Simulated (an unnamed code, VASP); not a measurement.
Two plane-wave programs on Zn2SnO3

```
Zn Sn O
1.0
     5.53846    0.00000    0.00000
    -2.76923    4.79644    0.00000
     0.00000    0.00000    6.28054
Zn Sn O
4 2 6
Cartesian
  0.0000 0.0000 3.1403
  2.7692 1.5988 1.7261
  0.0000 3.1976 4.5545
  0.0000 0.0000 0.0000
  0.0000 3.1976 0.9941
  2.7692 1.5988 5.2864
  -0.7936 1.4271 1.7769
  1.9301 3.3956 1.7769
  -1.1365 4.7701 1.7769
  3.9057 0.0263 4.5037
  3.5628 3.3693 4.5037
  0.8392 1.4008 4.5037
```

Alike in both runs: functional PBE; k mesh 3 × 3 × 2; occupations gaussian, width 0.15 eV; no spin polarisation.

The unnamed code relaxed the structure, and its values are those at the end. VASP's run is a single point on that final structure, the one shown.

|  | VASP | unnamed code |
| --- | --- | --- |
| version | VASP 6.6.1 | unnamed code |
| potentials or method | VASP PAW PBE potentials, release 64 (Zn, Sn_d, O) | scalar-relativistic, plane waves, PAW |
| plane-wave cutoff (eV) | 520 | 420 |
| valence electrons in the cell | 112 | 112 |

|  | VASP | unnamed code | unnamed code less VASP |
| --- | --- | --- | --- |
| gap on the k mesh at the Fermi level (eV) | 0.93 | 0.94 | +0.010 |
| least direct gap on the mesh (eV) | 1.07 | 1.07 | +0.001 |
| pressure (GPa) | 0.1 | -0.4 | -0.50 |
| rms of the force components (eV/Å) | 0.043 | 0.045 | +0.0012 |

The k mesh is coarse, so the values compare programs but aren't converged.

Time and hardware:

|  | unnamed code | VASP |
| --- | --- | --- |
| wall time | 34 s | not given |
| run on | 1 thread | 1 core |
| processor | Intel Xeon at 2.7 GHz | Intel Xeon Platinum 8488C (Sapphire Rapids) |
| launch command | `dft run input.yaml --threads 1 --pin off --max-ram 2560MiB --backend cpu --events-out ev --progress --plain --runs-dir out` | `mpirun -np 1 vasp_std > vasp.out` |

Each run was timed once on a host shared with other jobs, which can slow it. The unnamed code's time covers its whole relaxation, of 6 steps. The unnamed code was a development build. These times show the scale of the cost.
